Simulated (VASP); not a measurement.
Crystal: MoS.

```xyz
2
Lattice="0.0000 2.8297 2.8297 2.8297 0.0000 2.8297 2.8297 2.8297 0.0000" Properties=species:S:1:pos:R:3 pbc="T T T"
Mo    0.0000    0.0000    0.0000
S     1.4148    1.4148    1.4148
```

Base run:

- Program: VASP 6.6.1
- Functional: PBE
- Potentials or basis: VASP PAW PBE potentials, release 64 (Mo_sv, S)
- Cutoff: 520 eV
- k mesh: 12 × 12 × 12
- Occupations: gaussian, width 0.1 eV
- Spin: collinear spin, ferromagnetic start
- Starting moments: [2.0, 0.0] μB
- Hubbard terms: Mo d U = 4.38 eV

Its results: pressure 4.3 GPa.

Question: The run is repeated on the same cell with these changes: spin from collinear spin, ferromagnetic start to no spin polarisation; further incar settings from ALGO = Normal; EDIFF = 1e-07; NBANDS = 21 to ALGO = Normal; EDIFF = 1e-06; NBANDS = 17. What comes out?

Answer: Pressure -7.2 GPa.

Caveats: U without spin polarisation on a metal has little footing (some runs).

Run times: of two timed runs behind this (PBE+U single point; inputs of 2 atoms), the shorter took 26 s of wall time and the longer 69 s, on one MPI rank of Intel Xeon 6975P-C (Granite Rapids). Launch command: `mpirun -np 1 vasp_std > vasp.out`. The hosts were shared with other jobs, which can slow a run.
